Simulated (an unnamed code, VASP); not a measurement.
# Ir: VASP beside the unnamed code

```
CELL_PARAMETERS angstrom
2.75138 0.18049 0.00000
-1.21938 2.29252 0.00000
0.00000 0.00000 4.46229
ATOMIC_POSITIONS crystal
Ir 0.66667 0.33333 0.75000
Ir 0.33333 0.66667 0.25000
```

Change from the starting cell: strain +0.1312 x Voigt [0, 0, 0, 0, 0, 1], atoms carried along.

Alike in both runs: task single point; functional PBEsol; k mesh 18 × 18 × 12; occupations gaussian, width 0.15 eV; no spin polarisation.

|  | VASP | unnamed code |
| --- | --- | --- |
| version | VASP 6.6.1 | unnamed code |
| potentials or method | VASP PAW PBE potentials, release 64 (Ir) | scalar-relativistic, plane waves, PAW |
| plane-wave cutoff (eV) | 520 | 420 |
| valence electrons in the cell | 18 | 34 |

The unnamed code gave:

* gap on the k mesh at the Fermi level (eV): none
* pressure (GPa): -6.2
* traceless stress, the component that is largest in VASP (GPa): -24.02
* rms of the force components (eV/Å): 0.121

Question: Estimate VASP's values.

Answer: gap on the k mesh at the Fermi level (eV): none; pressure (GPa): -5.4; traceless stress, the component that is largest in VASP (GPa): -24.05; rms of the force components (eV/Å): 0.127.

VASP's potentials were made for PBE, not for PBEsol. Atom by atom the forces differ by 0.006 eV/Å (rms over components). A gap of «none» marks a metal or a gap that the smearing closes. The functional is the same, so the differences come from potentials, cutoffs and numerics. VASP's potentials hold 18 valence electrons a cell and the unnamed code's 34, so a difference there can come from the potentials and not from the codes.

Neither program's run includes spin-orbit coupling.

Cost of the runs:

- unnamed code: 30 s of wall time on 1 thread of an Arm Neoverse V1, started by `dft run input.yaml --threads 1 --pin off --max-ram 2560MiB --backend cpu --events-out ev --progress --plain --runs-dir out`.

Each run was timed once on a shared host, so it is rough. A time includes anything else that the run computed. The unnamed code was a development build.
